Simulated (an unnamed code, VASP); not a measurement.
## Pt: VASP beside the unnamed code

```
Pt
1.0
     2.76376    0.00000    0.00000
    -1.38188    2.39349    0.00000
     0.00000    0.00000    9.29830
Pt
4
Direct
  0.00000 0.00000 0.00000
  0.00000 0.00000 0.50000
  0.33333 0.66667 0.25000
  0.66667 0.33333 0.75000
```

Alike in both runs: task single point; functional BLYP; k mesh 14 × 14 × 4; occupations fermi-dirac, width 0.1 eV; no spin polarisation.

```csv
,VASP,unnamed code
version,VASP 6.6.1,unnamed code
potentials or method,"VASP PAW PBE potentials, release 64 (Pt_sv_GW)","plane waves (420 eV) with PAW, scalar-relativistic"
plane-wave cutoff (eV),570,420
valence electrons in the cell,72,72
```

```csv
,VASP,unnamed code,unnamed code less VASP
pressure (GPa),20.2,20.4,+0.23
"traceless stress, the component that is largest in VASP (GPa)",-1.05,-0.96,+0.090
```

VASP's potentials were made for PBE, not for BLYP.

Spin-orbit coupling is off throughout.

Time and hardware:

|  | VASP | unnamed code |
| --- | --- | --- |
| wall time | not given | 3 s |
| run on | 1 core | 2 threads |
| processor | Intel Xeon Platinum 8488C (Sapphire Rapids) | Arm Neoverse V2 |
| launch command | `mpirun -np 1 vasp_std > vasp.out` | not recorded |

Each time is that of a single run on a shared host, so it is rough. A time includes anything else that the run computed. The unnamed code was a development build. These times show the scale of the cost.
